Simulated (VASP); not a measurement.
DyN:

```xyz
2
Lattice="0.0000 2.4525 2.4525 2.4525 0.0000 2.4525 2.4525 2.4525 0.0000" Properties=species:S:1:pos:R:3 pbc="T T T"
Dy    2.4525    2.4525    2.4525
N     0.0000    0.0000    0.0000
```

Base run:

| Item | Value |
| --- | --- |
| Program | VASP 6.6.1 |
| Functional | PBEsol |
| Potentials or basis | VASP PAW PBE potentials, release 64 (Dy, N) |
| Cutoff | 600 eV |
| k mesh | 7 × 7 × 7 |
| Occupations | gaussian, width 0.05 eV |
| Spin | collinear spin |
| Starting moments | [5.44, -0.06] μB |
| Hubbard terms | Dy f U = 6.0 eV, J = 0.9 eV |

Its results: pressure -8.0 GPa; net moment 5.03 μB per cell; site moments Dy +4.93; N +0.02 μB.

Question: The run is repeated on the same cell with these changes: moments at the start from [5.44, -0.06] to [5.43, -0.04]. What comes out?

Answer: Pressure -2.7 GPa; net moment 4.93 μB per cell; site moments Dy +4.76; N +0.05 μB.

Caveats: the magnetic or orbital state may not be the lowest; the PAW data sets were made with another functional, which shifts forces and pressure a little; the cell stands under tension (at least some runs).

Time and hardware: of two timed runs behind this (PBEsol+U single point; inputs of 2 atoms), the shorter needed 3.3 min of wall time and the longer 3.6 min, on one MPI rank of Intel Xeon 8481C. Launch command: `mpirun -np 1 vasp_std > vasp.out`. The hosts were shared, so the times are rough.
